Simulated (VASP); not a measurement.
W, 1 atom in the cell. It takes space group Im-3m (No. 229, cubic). Conventional cell: a = 3.154 Å, b = 3.154 Å, c = 3.154 Å, α = 90.00°, β = 90.00°, γ = 90.00°. W (site symmetry m-3m) has 14 W at 2.73 to 3.15 Å within 3.6 Å. 

| Property | Result |
| --- | --- |
| Program | VASP 6.6.1 |
| Task | single point |
| Functional | PBEsol |
| Potentials or basis | VASP PAW PBE potentials, release 64 (W_sv) |
| Cutoff | 500 eV |
| k mesh | 16 × 16 × 16 |
| Occupations | fermi-dirac, width 0.15 eV |
| Spin | no spin polarisation |
| Dipole correction | no |
| Further INCAR settings | ALGO = Normal; EDIFF = 1e-06; NBANDS = 13 |

Potentials or basis: VASP PAW PBE potentials, release 64 (W_sv).

Command:

```bash
$ cat potpaw_PBE.64/W_sv/POTCAR > POTCAR
$ mpirun -np 1 vasp_std > vasp.out
```

Hardware: 1 thread of Intel Xeon 8481C, on a shared host.

Q: Estimate the wall time of this run.

A: Wall time 13 s on 1 thread of Intel Xeon 8481C, with other jobs on the host, peak memory 0.14 GiB. Counts: scf iterations 10, k points 145.
